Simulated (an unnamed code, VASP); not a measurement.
Two plane-wave programs on SnO

Contents of INCAR:

```
SYSTEM = SnO
ALGO = Normal
DIPOL = 0.5 0.5 0.407
EDIFF = 1E-6
ENCUT = 520
GGA = PE
GGA_COMPAT = .False.
IDIPOL = 3
ISIF = 2
ISMEAR = 0
IVDW = 12
LASPH = .True.
LCHARG = .False.
LDIPOL = .True.
LREAL = .False.
LWAVE = .False.
NBANDS = 50
NELM = 120
NELMDL = -8
PREC = Accurate
SIGMA = 0.05
```

The input KPOINTS:

```
k-points
0
Gamma
  7 8 1
  0 0 0
```

POSCAR

```
SnO
1.0
    3.9359997327      0.0000000000      0.0000000000
    0.0000000000      3.3769184774      0.0000000000
    0.0000000000      0.0000000000     22.8281215840
Sn O
4 4
Direct
    0.1287938813      0.2500000000      0.3138261186
    0.6287938813      0.7500000000      0.1971252862
    1.4621272146      1.0833333333      0.6167008324
    0.9621272146      0.5833333333      0.5000000000
    0.4312061187      0.7500000000      0.2846485793
   -0.0687938813      0.2500000000      0.2263028255
    1.1597149772      0.5833333333      0.5875232931
    1.6597149772      1.0833333333      0.5291775393
```

Input for the unnamed code:

```yaml
crystal:
  lattice:
    - [3.9359997327, 0.0, 0.0]
    - [0.0, 3.3769184774, 0.0]
    - [0.0, 0.0, 22.828121584]
  atoms:
    - { symbol: Sn, position: [0.1287938813, 0.25, 0.3138261186] }
    - { symbol: Sn, position: [0.6287938813, 0.75, 0.1971252862] }
    - { symbol: O, position: [0.4312061187, 0.75, 0.2846485793] }
    - { symbol: O, position: [-0.0687938813, 0.25, 0.2263028255] }
    - { symbol: Sn, position: [1.4621272146, 1.0833333333, 0.6167008324] }
    - { symbol: Sn, position: [0.9621272146, 0.5833333333, 0.5] }
    - { symbol: O, position: [1.1597149772, 0.5833333333, 0.5875232931] }
    - { symbol: O, position: [1.6597149772, 1.0833333333, 0.5291775393] }
basis:
  ecutwfc: 420
kpoints:
  mp_grid: { grid: [7, 8, 1] }
hamiltonian:
  xc: pbe
  pseudopotentials: { kind: paw, paw: { folder: soft_1 } }
  dispersion: d3bj
scf:
  occupations: { method: gaussian, width: 0.05 }
output:
  forces: true
  eigenvalues: true
efield:
  axis: 3
  dipole_correction: true
  ramp_width: 0.04
```

Alike in both runs: task single point; functional PBE; dispersion D3(BJ); k mesh 7 × 8 × 1; occupations gaussian, width 0.05 eV; no spin polarisation.

```csv
,VASP,unnamed code
version,VASP 6.6.1,unnamed code
potentials or method,"VASP PAW PBE potentials, release 64 (Sn_d, O), cutoff 520 eV","scalar-relativistic, plane waves, PAW"
valence electrons in the cell,80,80
```

```csv
,VASP,unnamed code,unnamed code less VASP
gap on the k mesh at the Fermi level (eV),2.24,2.25,+0.016
least direct gap on the mesh (eV),2.61,2.63,+0.014
rms of the force components (eV/Å),0.048,0.018,-0.0300
```

Time and hardware:

- unnamed code: 24 s of wall time on 1 thread of an Intel Xeon 6975P-C (Granite Rapids), started by `dft run input.yaml --threads 1 --pin off --max-ram 3072MiB --backend cpu --events-out ev --progress --plain --runs-dir out`.

Each time is that of a single run on a host shared with other jobs, which can slow it. A run may also have computed things that aren't shown. The unnamed code was a development build. These times show the scale of the cost.
